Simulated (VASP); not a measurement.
# MoSeS in VASP: notebook

MoSeS is run at these levels: PBE, PBE+D3(BJ), r2SCAN; tasks: single point.

Everything below comes from runs of VASP 6.6.1. Logs are shortened: lines on timing, memory, paths and dates and some standing lists are left out, and cuts for length are marked.

## Step 1: The cell of the first run

The cell holds a slab with vacuum, 3 atoms: a = 3.284 Å, b = 3.284 Å, c = 26.420 Å, α = 90.00°, β = 90.00°, γ = 120.00°.

## Step 2: Single point, PBE

Contents of INCAR:

```
SYSTEM = MoSeS
PREC = Accurate ; ENCUT = 400
EDIFF = 1E-6 ; ISMEAR = 0
SIGMA = 0.02 ; LREAL = .FALSE.
LASPH = .TRUE. ; NELM = 120
ALGO = Normal ; ISIF = 2
LWAVE = .FALSE. ; LCHARG = .FALSE.
LDIPOL = .TRUE. ; IDIPOL = 3
DIPOL = 0.5 0.5 0.501 ; GGA = PE
NBANDS = 20 ; GGA_COMPAT = .FALSE.
NELMDL = -8
```

Contents of KPOINTS:

```
regular mesh
0
G
  12 12 1
  0 0 0
```

Contents of POSCAR:

```
MoSeS
1.0
    3.2837374670      0.0000000000      0.0000000000
   -1.6418687340      2.8438000660      0.0000000000
    0.0000000000      0.0000000000     26.4200311960
Mo Se S
1 1 1
Direct
    0.0000000000      0.0000000000      0.5033068129
    0.3333333333      0.6666666667      0.4392503443
    0.3333333333      0.6666666667      0.5607496557
```

Potentials or basis: VASP PAW PBE potentials, release 64 (Mo_sv, Se, S).

On the command line:

```bash
cat potpaw_PBE.64/Mo_sv/POTCAR potpaw_PBE.64/Se/POTCAR potpaw_PBE.64/S/POTCAR > POTCAR
mpirun -np 1 vasp_std > vasp.out
```

OUTCAR:

```text
SYSTEM = MoSeS
   PREC = Accurate
   ENCUT = 400
   EDIFF = 1E-6
   ISMEAR = 0
   LREAL = .FALSE.
   LASPH = .TRUE.
   NELM = 120
   ISIF = 2
   GGA = PE
   NELMDL = -8

 ion  position               nearest neighbor table
   1  0.000  0.000  0.503-   3 2.43   3 2.43   3 2.43   2 2.54   2 2.54   2 2.54
   2  0.333  0.667  0.439-   1 2.54   1 2.54   1 2.54
   3  0.333  0.667  0.561-   1 2.43   1 2.43   1 2.43

  LATTYP: Found a hexagonal cell.
 ALAT       =     3.2837374670
 C/A-ratio  =     8.0457196903

  Lattice vectors:

 A1 = (   3.2837374670,   0.0000000000,   0.0000000000)
 A2 = (  -1.6418687340,   2.8438000660,   0.0000000000)
 A3 = (   0.0000000000,   0.0000000000,  26.4200311960)

Analysis of symmetry for initial positions (statically):
=====================================================================
 Subroutine PRICEL returns:
 Original cell was already a primitive cell.

 Routine SETGRP: Setting up the symmetry group for a
 hexagonal supercell.

 Subroutine GETGRP returns: Found  6 space group operations
 (whereof  6 operations were pure point group operations)
 out of a pool of 24 trial point group operations.

The static configuration has the point symmetry C_3v.

Analysis of symmetry for dynamics (positions and initial velocities):
=====================================================================
 Subroutine PRICEL returns:
 Original cell was already a primitive cell.

 Routine SETGRP: Setting up the symmetry group for a
 hexagonal supercell.

 Subroutine GETGRP returns: Found  6 space group operations
 (whereof  6 operations were pure point group operations)
 out of a pool of 24 trial point group operations.

The dynamic configuration has the point symmetry C_3v.

 Subroutine INISYM returns: Found  6 space group operations
 (whereof  6 operations are pure point group operations),
 and found     1 'primitive' translations

----------------------------------------------------------------------------------------

                                     Primitive cell

  volume of cell :     246.7180

  direct lattice vectors                    reciprocal lattice vectors
     3.283737467  0.000000000  0.000000000     0.304531044  0.175821080  0.000000000
    -1.641868734  2.843800066  0.000000000     0.000000000  0.351642161  0.000000000
     0.000000000  0.000000000 26.420031196     0.000000000  0.000000000  0.037850069

  length of vectors
     3.283737467  3.283737467 26.420031196     0.351642161  0.351642161  0.037850069

  position of ions in fractional coordinates (direct lattice)
     0.000000000  0.000000000  0.503306813
     0.333333333  0.666666667  0.439250344
     0.333333333  0.666666667  0.560749656

  ion indices of the primitive-cell ions
   primitive index   ion index
                 1           1
                 2           2
                 3           3

----------------------------------------------------------------------------------------

 KPOINTS: regular mesh

Automatic generation of k-mesh.
 Grid dimensions read from file:
 generate k-points for:   12   12    1

 Generating k-lattice:

  Cartesian coordinates                     Fractional coordinates (reciprocal lattice)
     0.025377587  0.014651757  0.000000000     0.083333333  0.000000000  0.000000000
     0.000000000  0.029303513  0.000000000     0.000000000  0.083333333  0.000000000
     0.000000000  0.000000000  0.037850069     0.000000000  0.000000000  1.000000000

  Length of vectors
     0.029303513  0.029303513  0.037850069

  Shift w.r.t. Gamma in fractional coordinates (k-lattice)
     0.000000000  0.000000000  0.000000000

 Subroutine IBZKPT returns following result:
 ===========================================

 Found     19 irreducible k-points:

 Following reciprocal coordinates:
            Coordinates               Weight
  0.000000  0.000000  0.000000      1.000000
  0.083333 -0.000000  0.000000      6.000000
  0.166667 -0.000000  0.000000      6.000000
  0.250000  0.000000  0.000000      6.000000
  0.333333 -0.000000  0.000000      6.000000
  0.416667  0.000000  0.000000      6.000000
[... 11 lines left out ...]
  0.333333  0.250000  0.000000     12.000000
  0.333333  0.333333  0.000000      2.000000
   k-points           NKPTS =     19   k-points in BZ     NKDIM =     19   number of bands    NBANDS=     20
   number of dos      NEDOS =    301   number of ions     NIONS =      3
   total plane-waves  NPLWV = 103680
   dimension x,y,z NGX =    24 NGY =   24 NGZ =  180
   dimension x,y,z NGXF=    48 NGYF=   48 NGZF=  360
   ions per type =               1   1   1
   NGX,Y,Z   is equivalent  to a cutoff of  12.15, 12.15, 11.33 a.u.
   NGXF,Y,Z  is equivalent  to a cutoff of  24.30, 24.30, 22.65 a.u.
 SYSTEM =  MoSeS
   PREC   = accura    normal or accurate (medium, high low for compatibility)
   ISTART =      0    job   : 0-new  1-cont  2-samecut
   ICHARG =      2    charge: 1-file 2-atom 10-const
[... 87 lines left out ...]
      2     -37.8459      2.00000
      3     -37.7786      2.00000
      4     -37.7259      2.00000
      5     -16.6094      2.00000
      6     -15.5006      2.00000
[... 12 lines left out ...]
     19       3.2511      0.00000
     20       3.2839      0.00000

 k-point     4 :       0.2500    0.0000    0.0000
  band No.  band energies     occupation
      1     -63.7210      2.00000
      2     -37.8462      2.00000
      3     -37.8322      2.00000
      4     -37.7416      2.00000
      5     -16.2152      2.00000
      6     -15.3164      2.00000
[... 12 lines left out ...]
     19       3.8070      0.00000
     20       3.9162      0.00000

 k-point     5 :       0.3333   -0.0000    0.0000
  band No.  band energies     occupation
      1     -63.7148      2.00000
      2     -37.9128      2.00000
      3     -37.8185      2.00000
      4     -37.7572      2.00000
      5     -15.7708      2.00000
      6     -15.1145      2.00000
[... 12 lines left out ...]
     19       4.4154      0.00000
     20       4.5989      0.00000

 k-point     6 :       0.4167    0.0000    0.0000
  band No.  band energies     occupation
      1     -63.7102      2.00000
      2     -37.9614      2.00000
      3     -37.8085      2.00000
      4     -37.7687      2.00000
      5     -15.4010      2.00000
      6     -14.9515      2.00000
[... 12 lines left out ...]
     19       4.5510      0.00000
     20       4.7663      0.00000

 k-point     7 :       0.5000    0.0000    0.0000
  band No.  band energies     occupation
      1     -63.7086      2.00000
      2     -37.9791      2.00000
      3     -37.8048      2.00000
      4     -37.7729      2.00000
      5     -15.2535      2.00000
      6     -14.8872      2.00000
[... 12 lines left out ...]
     19       4.8234      0.00000
     20       4.9323      0.00000
[... 162 lines left out ...]
 k-point    15 :       0.3333    0.1667    0.0000
  band No.  band energies     occupation
      1     -63.7086      2.00000
      2     -37.9455      2.00000
      3     -37.8074      2.00000
      4     -37.8048      2.00000
      5     -15.2735      2.00000
      6     -14.8802      2.00000
[... 12 lines left out ...]
     19       5.1071      0.00000
     20       5.6322      0.00000

 k-point    16 :       0.4167    0.1667    0.0000
  band No.  band energies     occupation
      1     -63.7071      2.00000
      2     -37.9572      2.00000
      3     -37.8146      2.00000
      4     -37.8017      2.00000
      5     -15.1448      2.00000
      6     -14.8208      2.00000
[... 12 lines left out ...]
     19       5.6485      0.00000
     20       6.0654      0.00000

 k-point    17 :       0.2500    0.2500    0.0000
  band No.  band energies     occupation
      1     -63.7086      2.00000
      2     -37.9296      2.00000
      3     -37.8234      2.00000
      4     -37.8048      2.00000
      5     -15.2801      2.00000
      6     -14.8777      2.00000
[... 12 lines left out ...]
     19       5.0356      0.00000
     20       5.4576      0.00000

 k-point    18 :       0.3333    0.2500    0.0000
  band No.  band energies     occupation
      1     -63.7063      2.00000
      2     -37.9332      2.00000
      3     -37.8501      2.00000
      4     -37.7997      2.00000
      5     -15.0817      2.00000
      6     -14.7810      2.00000
[... 12 lines left out ...]
     19       4.9352      0.00000
     20       6.0611      0.00000

 k-point    19 :       0.3333    0.3333    0.0000
  band No.  band energies     occupation
      1     -63.7055      2.00000
      2     -37.9137      2.00000
      3     -37.8809      2.00000
      4     -37.7980      2.00000
      5     -15.0104      2.00000
      6     -14.7424      2.00000
[... 12 lines left out ...]
     19       4.2925      0.00000
     20       6.4822      0.00000

------------------------ aborting loop because EDIFF is reached ----------------------------------------

 vacuum level on the upper side and lower side of the slab       (xc-potential included)         0.345        -0.361

  FORCE on cell =-STRESS in cart. coord.  units (eV):
  Direction    XX          YY          ZZ          XY          YZ          ZX
  --------------------------------------------------------------------------------------
  -------------------------------------------------------------------------------------
  Total       -0.9054430     -0.9054430     -0.0658969      0.0000000      0.0000000     -0.0000000
  in kB       -5.8799125     -5.8799125     -0.4279319      0.0000000      0.0000000     -0.0000000
  external PRESSURE =      -4.0625856 kB  Pullay stress =       0.0000000 kB

 VOLUME and BASIS-vectors are now :
 -----------------------------------------------------------------------------
  energy-cutoff  :      400.00
  volume of cell :      246.72
      direct lattice vectors                 reciprocal lattice vectors
     3.283737467  0.000000000  0.000000000     0.304531044  0.175821080  0.000000000
    -1.641868734  2.843800066  0.000000000     0.000000000  0.351642161  0.000000000
     0.000000000  0.000000000 26.420031196     0.000000000  0.000000000  0.037850069

 POSITION                                       TOTAL-FORCE (eV/Angst)
 -----------------------------------------------------------------------------------
      0.00000      0.00000     13.29738         0.000000      0.000000      0.044550
     -0.00000      1.89587     11.60501        -0.000000     -0.000000     -0.038221
     -0.00000      1.89587     14.81502        -0.000000      0.000000     -0.006329
 -----------------------------------------------------------------------------------
    total drift:                                0.000000     -0.000000      0.000205

  FREE ENERGIE OF THE ION-ELECTRON SYSTEM (eV)
  ---------------------------------------------------
  free  energy   TOTEN  =       -20.8827896382 eV

  energy  without entropy=      -20.8827896382  energy(sigma->0) =      -20.88278964

 vacuum level on the upper side and lower side of the slab         3.145         2.423
```

It took 2.6 min on 1 thread of Intel Xeon 8481C, shared host; peak memory 0.32 GiB.

What came out:

```yaml
Free_energy: -20.8828 eV
Largest_force: 0.045 eV/Å
Band_gap_on_the_k_mesh: 1.35 eV (least direct gap 1.47 eV)
```

Forces in eV/Å, atoms in the order of the input:
```
Mo   0.000  0.000  0.045
Se   0.000  0.000 -0.038
S    0.000  0.000 -0.006
```

Levels at points of the mesh, in eV from the valence-band top:
| k point | band 9 | band 10 | band 11 | band 12 | band 13 | band 14 | band 15 | band 16 | band 17 | band 18 |
| --- | --- | --- | --- | --- | --- | --- | --- | --- | --- | --- |
| (0.00, 0.00, 0.00) | -2.60 | -1.86 | -1.36 | -1.36 | 0.00 | 2.63 | 2.63 | 2.97 | 2.97 | 4.68 |
| (0.50, 0.00, 0.00) | -3.92 | -3.07 | -1.87 | -0.94 | -0.68 | 1.87 | 2.31 | 3.55 | 4.03 | 5.69 |

## Step 3: Single point, PBE

This run uses another cell than the first one.

Contents of INCAR:

```
PREC     = Accurate       # precision mode
ENCUT    = 400            # plane-wave cutoff, eV
EDIFF    = 1E-6           # SCF threshold, eV
ISMEAR   = 0              # smearing method
SIGMA    = 0.02           # smearing width, eV
LREAL    = False          # projectors in reciprocal space
LASPH    = True           # aspherical terms in the spheres
NELM     = 120            # most SCF steps
ALGO     = Normal         # electronic algorithm
ISIF     = 2              # what is computed and relaxed
LWAVE    = False          # write WAVECAR
LCHARG   = False          # write CHGCAR
LDIPOL   = True         
IDIPOL   = 3            
DIPOL    = 0.5 0.5 0.438
GGA      = PE             # functional
NBANDS   = 20             # bands
GGA_COMPAT= False        
NELMDL   = -8
```

Contents of KPOINTS:

```
regular mesh
0
Gamma
  12 12 1
```

Contents of POSCAR:

```
MoSeS
1.0
    3.2525112027      0.0000000000      0.0000000000
   -1.6262556014      2.8167573276      0.0000000000
    0.0000000000      0.0000000000     30.2130629885
Mo Se S
1 1 1
Direct
    0.0000000000      0.0000000000      0.4399986693
    0.3333333333      0.6666666667      0.3836200690
    0.3333333333      0.6666666667      0.4905595349
```

Potentials or basis: VASP PAW PBE potentials, release 64 (Mo_sv, Se, S).

On the command line:

```bash
cat potpaw_PBE.64/Mo_sv/POTCAR potpaw_PBE.64/Se/POTCAR potpaw_PBE.64/S/POTCAR > POTCAR
mpirun -np 1 vasp_std > vasp.out
```

It took 2.9 min on 1 thread of Intel Xeon (Emerald Rapids), shared host; peak memory 0.34 GiB.

The run converged. Its results:

```
Free energy            : -20.8906 eV
Largest force          : 0.042 eV/Å
Band gap on the k mesh : 1.55 eV (least direct gap 1.56 eV)
```

Forces on the atoms (eV/Å):
```
Mo   0.000  0.000  0.042
Se   0.000  0.000 -0.038
S    0.000  0.000 -0.004
```

Levels at points of the mesh, in eV from the valence-band top:
```tsv
k point	band 11	band 12	band 13	band 14	band 15	band 16
(0.00, 0.00, 0.00)	-1.20	-1.20	0.00	2.80	2.80	3.13
(0.50, 0.00, 0.00)	-1.86	-0.76	-0.61	2.07	2.49	3.68
```

## Step 4: Single point, PBE

This run uses another cell than the first one.

Contents of INCAR:

```
SYSTEM = MoSeS
ALGO = Normal
DIPOL = 0.5 0.5 0.438
EDIFF = 1E-6
ENCUT = 400
GGA = PE
GGA_COMPAT = .False.
IDIPOL = 3
ISIF = 2
ISMEAR = 0
LASPH = .True.
LCHARG = .False.
LDIPOL = .True.
LREAL = .False.
LWAVE = .False.
NBANDS = 20
NELM = 120
NELMDL = -8
PREC = Accurate
SIGMA = 0.05
```

Contents of KPOINTS:

```
k-points
0
Gamma
  12 12 1
  0 0 0
```

Contents of POSCAR:

```
MoSeS
1.0
    3.2512252150      0.0000000000      0.0000000000
   -1.6256126075      2.8156436296      0.0000000000
    0.0000000000      0.0000000000     30.2130629885
Mo Se S
1 1 1
Direct
    0.0000000000      0.0000000000      0.4399980973
    0.3333333333      0.6666666667      0.3836053853
    0.3333333333      0.6666666667      0.4905747905
```

On the command line:

```bash
cat potpaw_PBE.64/Mo_sv/POTCAR potpaw_PBE.64/Se/POTCAR potpaw_PBE.64/S/POTCAR > POTCAR
mpirun -np 1 vasp_std > vasp.out
```

Wall time 2.9 min (1 thread of Intel Xeon 8481C, shared host); peak memory 0.34 GiB.

Results (log left out):

| Quantity | Value |
| --- | --- |
| Free energy | -20.8906 eV |
| Largest force | 0.043 eV/Å |
| Band gap on the k mesh | 1.56 eV (least direct gap 1.57 eV) |

Forces on the atoms (eV/Å):
```
Mo   0.000  0.000  0.043
Se   0.000  0.000 -0.038
S    0.000  0.000 -0.005
```

Levels at points of the mesh, in eV from the valence-band top:
| k point | band 11 | band 12 | band 13 | band 14 | band 15 | band 16 |
| --- | --- | --- | --- | --- | --- | --- |
| (0.00, 0.00, 0.00) | -1.19 | -1.19 | 0.00 | 2.80 | 2.80 | 3.13 |
| (0.50, 0.00, 0.00) | -1.86 | -0.76 | -0.61 | 2.08 | 2.50 | 3.68 |

## Step 5: Single point, PBE+D3(BJ)

This run uses another cell than the first one.

Edit INCAR of step 4 so:

```diff
@@ -10,2 +10,3 @@
 ISMEAR = 0
+IVDW = 12
 LASPH = .True.
@@ -19,2 +20,2 @@
 PREC = Accurate
-SIGMA = 0.05
+SIGMA = 0.02
```

KPOINTS is that of step 4.

Contents of POSCAR:

```
MoSeS
1.0
    3.2171494449     -0.0000000003      0.0000000000
   -1.6085747222      2.7861331472      0.0000000000
    0.0000000000      0.0000000000     30.2637467512
Mo Se S
1 1 1
Direct
    0.0000000000      0.0000000000      0.4401202671
    0.3333333333      0.6666666667      0.3836432162
    0.3333333333      0.6666666667      0.4907954948
```

On the command line:

```bash
cat potpaw_PBE.64/Mo_sv/POTCAR potpaw_PBE.64/Se/POTCAR potpaw_PBE.64/S/POTCAR > POTCAR
mpirun -np 1 vasp_std > vasp.out
```

It took 3.8 min on 1 thread of Intel Xeon (Emerald Rapids), shared host; peak memory 0.35 GiB.

Results (log left out):

| Property | Result |
| --- | --- |
| Free energy | -21.8799 eV |
| Largest force | 0.046 eV/Å |
| Band gap on the k mesh | 1.67 eV |
| Dispersion energy per atom | -0.333 eV |

Forces on the atoms (eV/Å):
```
Mo   0.000  0.000  0.046
Se   0.000  0.000 -0.040
S    0.000  0.000 -0.006
```

Levels at points of the mesh, in eV from the valence-band top:
| k point | band 10 | band 11 | band 12 | band 13 | band 14 | band 15 | band 16 | band 17 |
| --- | --- | --- | --- | --- | --- | --- | --- | --- |
| (0.00, 0.00, 0.00) | -1.99 | -1.14 | -1.14 | -0.09 | 2.88 | 2.88 | 3.23 | 3.23 |
| (0.50, 0.00, 0.00) | -2.96 | -1.94 | -0.68 | -0.64 | 2.18 | 2.58 | 3.74 | 4.25 |

## Step 6: Single point, r2SCAN

This run uses another cell than the first one.

Contents of POSCAR:

```
MoSeS
1.0
    3.2512252150      0.0000000000      0.0000000000
   -1.6256126070      2.8156436300      0.0000000000
    0.0000000000      0.0000000000     26.4637467560
Mo Se S
1 1 1
Direct
    0.0000000000      0.0000000000      0.5033200088
    0.3333333333      0.6666666667      0.4389377210
    0.3333333333      0.6666666667      0.5610622790
```

Contents of INCAR.step1:

```
  PREC = Accurate
  ENCUT = 440
  ISMEAR = 0
  SIGMA = 0.02
  LREAL = False
  LASPH = True
  NELM = 120
  LDIPOL = True
  IDIPOL = 3
  DIPOL = 0.5 0.5 0.501
  NBANDS = 20
  GGA = PE
  ALGO = Normal
  EDIFF = 1E-5
  LWAVE = True
  LCHARG = False
  GGA_COMPAT = False
  NELMDL = -8
```

Contents of INCAR.step2:

```
  PREC = Accurate
  ENCUT = 440
  EDIFF = 1E-6
  ISMEAR = 0
  SIGMA = 0.02
  LREAL = False
  LASPH = True
  NELM = 120
  ALGO = Normal
  ISIF = 2
  LWAVE = False
  LCHARG = True
  LDIPOL = True
  IDIPOL = 3
  DIPOL = 0.5 0.5 0.501
  METAGGA = R2SCAN
  LMIXTAU = True
  LELF = True
  LVHAR = True
  LVACPOTAV = True
  NBANDS = 20
  ISTART = 1
  GGA_COMPAT = False
```

Contents of KPOINTS:

```
regular mesh
0
Gamma
  12 12 1
```

Potentials or basis: VASP PAW PBE potentials, release 64 (Mo_sv, Se, S).

On the command line:

```bash
cat potpaw_PBE.64/Mo_sv/POTCAR potpaw_PBE.64/Se/POTCAR potpaw_PBE.64/S/POTCAR > POTCAR
cp INCAR.step1 INCAR
mpirun -np 1 vasp_std > vasp.out
cp INCAR.step2 INCAR
mpirun -np 1 vasp_std > vasp.out
```

Run time: 6.2 min. Hardware: 1 thread of Intel Xeon 8481C, shared host; peak memory 0.41 GiB.

The run converged. Its results:

```
Free energy            : -50.9181 eV
Largest force          : 0.245 eV/Å
Band gap on the k mesh : 1.64 eV (least direct gap 1.67 eV)
```

Forces on the atoms (eV/Å):
```
Mo   0.000  0.000 -0.063
Se   0.000  0.000  0.245
S    0.000  0.000 -0.183
```

Levels at points of the mesh, in eV from the valence-band top:
```csv
k point,band 10,band 11,band 12,band 13,band 14,band 15,band 16,band 17
"(0.00, 0.00, 0.00)",-2.02,-1.31,-1.31,0.00,2.95,2.95,3.25,3.25
"(0.50, 0.00, 0.00)",-3.15,-2.02,-0.88,-0.65,2.18,2.62,3.95,4.36
```

Caveat: the PAW data sets were made with another functional, which shifts forces and pressure a little.

## Step 7: Overview

```tsv
level	cell	cutoff (eV)	smearing	gap on the mesh (eV)	largest force (eV/Å)
PBE	a = 3.284, b = 3.284, c = 26.420 Å, angles 90.0, 90.0, 120.0°, 3 atoms, atomic positions A	400	gaussian 0.02 eV	1.35	0.04
PBE	a = 3.253, b = 3.253, c = 30.213 Å, angles 90.0, 90.0, 120.0°, 3 atoms, atomic positions B	400	gaussian 0.02 eV	1.55	0.04
PBE	a = 3.251, b = 3.251, c = 30.213 Å, angles 90.0, 90.0, 120.0°, 3 atoms, atomic positions B	400	gaussian 0.05 eV	1.56	0.04
PBE+D3(BJ)	a = 3.217, b = 3.217, c = 30.264 Å, angles 90.0, 90.0, 120.0°, 3 atoms, atomic positions C	400	gaussian 0.02 eV	1.67	0.05
r2SCAN	a = 3.251, b = 3.251, c = 26.464 Å, angles 90.0, 90.0, 120.0°, 3 atoms, atomic positions D	440	gaussian 0.02 eV	1.64	0.25
```

Alike in all rows: task single point; potentials or basis VASP PAW PBE potentials, release 64 (Mo_sv, Se, S); no spin polarisation; k mesh 12 × 12 × 1.

Caveats: the PAW data sets were made with another functional, which shifts forces and pressure a little (at least some runs).

Total energies depend on the potentials used, so only differences within one code and one set of settings carry meaning.
